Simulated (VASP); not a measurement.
# TaNbSi (P1) in VASP: further runs, part 2 of 2

VASP 6.6.1. The steps go on from the part before.

## (3) Single point, PBE

INCAR reads:

```
SYSTEM = TaNbSi
ALGO = Normal ; EDIFF = 1E-6
ENCUT = 520 ; GGA = PE
ISIF = 2 ; ISMEAR = 0
LASPH = .TRUE. ; LCHARG = .FALSE.
LREAL = .FALSE. ; LWAVE = .FALSE.
NBANDS = 52 ; NELM = 80
PREC = Accurate ; SIGMA = 0.1
```

KPOINTS reads:

```
k-points
0
G
  3 3 4
  0 0 0
```

POSCAR reads:

```
TaNbSi
1.0
    6.6435154100      0.0000002400      0.0000000000
   -3.3217570000      5.7534535200      0.0000000000
    0.0000000000      0.0000000000      3.6789910000
Nb Ta Si
3 3 3
Direct
    0.5992214704      0.0142150894      0.4672590936
    0.4303198045      0.4086010061      0.5075927068
   -0.0084858320      0.5750749512      0.4928275171
    0.2374078629     -0.0113097389      0.0028105532
    0.7419411559      0.7377163659     -0.0068257846
    0.0117234859      0.2738165854      0.0272552991
    0.3408808455      0.6773274355     -0.0101370185
    0.6580446407      0.3192722138     -0.0182319011
   -0.0110591239      0.0089388056      0.4855548709
```

Potentials or basis: VASP PAW PBE potentials, release 64 (Nb_sv, Ta_pv, Si).

Run with:

```bash
$ cat potpaw_PBE.64/Nb_sv/POTCAR potpaw_PBE.64/Ta_pv/POTCAR potpaw_PBE.64/Si/POTCAR > POTCAR
$ mpirun -np 1 vasp_std > vasp.out
```

OUTCAR:

```text
SYSTEM = TaNbSi
   EDIFF = 1E-6
   ENCUT = 520
   GGA = PE
   ISIF = 2
   ISMEAR = 0
   LASPH = .TRUE.
   LREAL = .FALSE.
   NELM = 80
   PREC = Accurate

 ion  position               nearest neighbor table
   1  0.599  0.014  0.467-   8 2.58   9 2.61   8 2.66   7 2.68   7 2.79   4 2.88   6 2.89   5 3.01
                             4 3.05   5 3.12   6 3.16
   2  0.430  0.409  0.508-   8 2.57   8 2.70   5 2.78   7 2.78   9 2.81   5 2.85   7 2.87   6 3.03
                             4 3.03   4 3.05   6 3.11
   3  0.992  0.575  0.493-   6 2.69   8 2.70   8 2.75   7 2.76   7 2.77   6 2.86   9 2.89   4 3.00
                             5 3.01   5 3.02   4 3.04
   4  0.237  0.989  0.003-   9 2.47   7 2.49   8 2.55   9 2.57   5 2.85   1 2.88   6 2.95   3 3.00
                             2 3.03   3 3.04   1 3.05   2 3.05
   5  0.742  0.738  0.993-   7 2.49   9 2.50   9 2.54   8 2.55   2 2.78   2 2.85   4 2.85   1 3.01
                             3 3.01   3 3.02   6 3.09   1 3.12
   6  0.012  0.274  0.027-   9 2.39   7 2.47   8 2.52   9 2.61   3 2.69   3 2.86   1 2.89   4 2.95
                             2 3.03   5 3.09   2 3.11   1 3.16
   7  0.341  0.677  0.990-   6 2.47   4 2.49   5 2.49   1 2.68   3 2.76   3 2.77   2 2.78   1 2.79
                             2 2.87
   8  0.658  0.319  0.982-   6 2.52   5 2.55   4 2.55   2 2.57   1 2.58   1 2.66   3 2.70   2 2.70
                             3 2.75
   9  0.989  0.009  0.486-   6 2.39   4 2.47   5 2.50   5 2.54   4 2.57   1 2.61   6 2.61   2 2.81
                             3 2.89

  LATTYP: Found a hexagonal cell.
 ALAT       =     6.6435154100
 C/A-ratio  =     0.5537717267

  Lattice vectors:

 A1 = (   6.6435154100,   0.0000002400,   0.0000000000)
 A2 = (  -3.3217570000,   5.7534535200,   0.0000000000)
 A3 = (   0.0000000000,   0.0000000000,   3.6789910000)

Analysis of symmetry for initial positions (statically):
=====================================================================
 Subroutine PRICEL returns:
 Original cell was already a primitive cell.

 Routine SETGRP: Setting up the symmetry group for a
 hexagonal supercell.

 Subroutine GETGRP returns: Found  1 space group operations
[... 154 lines left out ...]
   LEPSILON=     F    determine dielectric tensor
   LRPA    =     F    only Hartree local field effects (RPA)
 non-spin polarized calculation
 Gauss-broadening in eV      SIGMA  =   0.10
  energy-cutoff  :      520.00
  volume of cell :      140.62
 maximum number of plane-waves:      3818
 NGX is ok and might be reduce to    50
   NGX = 25   NGY = 25   NGZ = 13

 number of electron      84.0000001 magnetization

 Free energy of the ion-electron system (eV)
  ---------------------------------------------------
  ext. energy  EPLUGINS =         0.00000000
  ---------------------------------------------------
  free energy    TOTEN  =       -85.33072552 eV

  energy without entropy =      -85.30197788  energy(sigma->0) =      -85.31635170

 E-fermi :   9.9642     XC(G=0): -12.4954

 val. band max:        9.9578479882   @ k =  -0.0000   0.3333   0.5000
 cond. band min:      10.0040256363   @ k =   0.3333   0.3333   0.2500
 fundamental gap:      0.0461776481
 Fermi energy:         9.9642303133

 k-point     1 :       0.0000    0.0000    0.0000
  band No.  band energies     occupation
      1     -44.9473      2.00000
      2     -44.9316      2.00000
      3     -44.9224      2.00000
      4     -24.3875      2.00000
      5     -24.2146      2.00000
      6     -24.1689      2.00000
[... 1034 lines left out ...]
     51      12.3246      0.00000
     52      12.4792      0.00000

------------------------ aborting loop because EDIFF is reached ----------------------------------------

  FORCE on cell =-STRESS in cart. coord.  units (eV):
  Direction    XX          YY          ZZ          XY          YZ          ZX
  --------------------------------------------------------------------------------------
  -------------------------------------------------------------------------------------
  Total       20.2310036     19.3843361      3.5519943     -0.8079651     -1.3332304      0.8201308
  in kB      230.5009498    220.8544850     40.4694731     -9.2055104    -15.1900958      9.3441203
  external PRESSURE =     163.9416359 kB  Pullay stress =       0.0000000 kB

 VOLUME and BASIS-vectors are now :
 -----------------------------------------------------------------------------
  energy-cutoff  :      520.00
  volume of cell :      140.62
      direct lattice vectors                 reciprocal lattice vectors
     6.643515410  0.000000240  0.000000000     0.150522715  0.086904306  0.000000000
    -3.321757000  5.753453520  0.000000000    -0.000000006  0.173808648  0.000000000
     0.000000000  0.000000000  3.678991000     0.000000000  0.000000000  0.271813658

 POSITION                                       TOTAL-FORCE (eV/Angst)
 -----------------------------------------------------------------------------------
      3.93372      0.08179      1.71904        -0.576326     -0.857970      1.100329
      1.50156      2.35087      1.86743        -0.705967     -0.250410     -0.711380
      4.67688      3.30867      1.81311        -0.044559      0.545670      0.409292
     -1.70697      5.68838      0.01034        -0.262380      0.786054     -0.801214
      2.47858      4.24442      3.65388         0.680710      0.767578      0.008133
     -0.83167      1.57539      0.10027         0.337049     -0.961461     -2.190544
      0.01473      3.89697      3.64170         0.093000      0.192763     -0.048601
      3.31118      1.83692      3.61192        -0.054113      0.240992      0.258266
      6.54035      0.05143      1.78635         0.532585     -0.463216      1.975719
 -----------------------------------------------------------------------------------
    total drift:                                0.000189      0.000125      0.000131

  FREE ENERGIE OF THE ION-ELECTRON SYSTEM (eV)
  ---------------------------------------------------
  free  energy   TOTEN  =       -85.3307255151 eV

  energy  without entropy=      -85.3019778766  energy(sigma->0) =      -85.31635170
```

stdout:

```text
POSCAR found type information on POSCAR NbTaSi
 POSCAR found :  3 types and       9 ions
 scaLAPACK will be used
 LDA part: xc-table for (Slater+PW92), standard interpolation
 POSCAR, INCAR and KPOINTS ok, starting setup
 FFT: planning ... GRIDC
 FFT: planning ... GRID_SOFT
 FFT: planning ... GRID
 WAVECAR not read
 entering main loop
```

Wall time 2.4 min (1 thread of Intel Xeon Platinum 8375C at 2.90GHz (Ice Lake), shared host); peak memory 0.31 GiB.

What came out:

| Item | Value |
| --- | --- |
| Free energy | -85.3307 eV |
| Pressure | 16.4 GPa |
| Largest force | 2.416 eV/Å |
| Band gap on the k mesh | zero (bands 42 and 43 overlap by 0.35 eV) |

Forces in eV/Å, atoms in the order of the input:
```
Nb  -0.576 -0.858  1.100
Nb  -0.706 -0.250 -0.711
Nb  -0.045  0.546  0.409
Ta  -0.262  0.786 -0.801
Ta   0.681  0.768  0.008
Ta   0.337 -0.961 -2.191
Si   0.093  0.193 -0.049
Si  -0.054  0.241  0.258
Si   0.533 -0.463  1.976
```

Stress tensor (GPa, compression positive):
```
23.05 -0.92  0.93
-0.92 22.09 -1.52
 0.93 -1.52  4.05
```

Levels at points of the mesh, in eV from the Fermi level:
```tsv
k point	band 38	band 39	band 40	band 41	band 42	band 43	band 44	band 45	band 46	band 47
(0.00, 0.00, 0.00)	-1.63	-1.48	-1.41	-0.46	-0.33	0.07	0.53	0.76	0.87	1.05
(0.00, 0.00, 0.50)	-1.57	-1.11	-0.94	-0.81	-0.30	0.26	0.39	1.27	1.50	1.61
```

Caveat: the k points lie up to 0.43 Å⁻¹ apart; spin-orbit coupling is left out, which moves the levels of the heavy elements; forces of over 1 eV/Å act on the atoms, so gaps and moduli don't describe the material at rest.
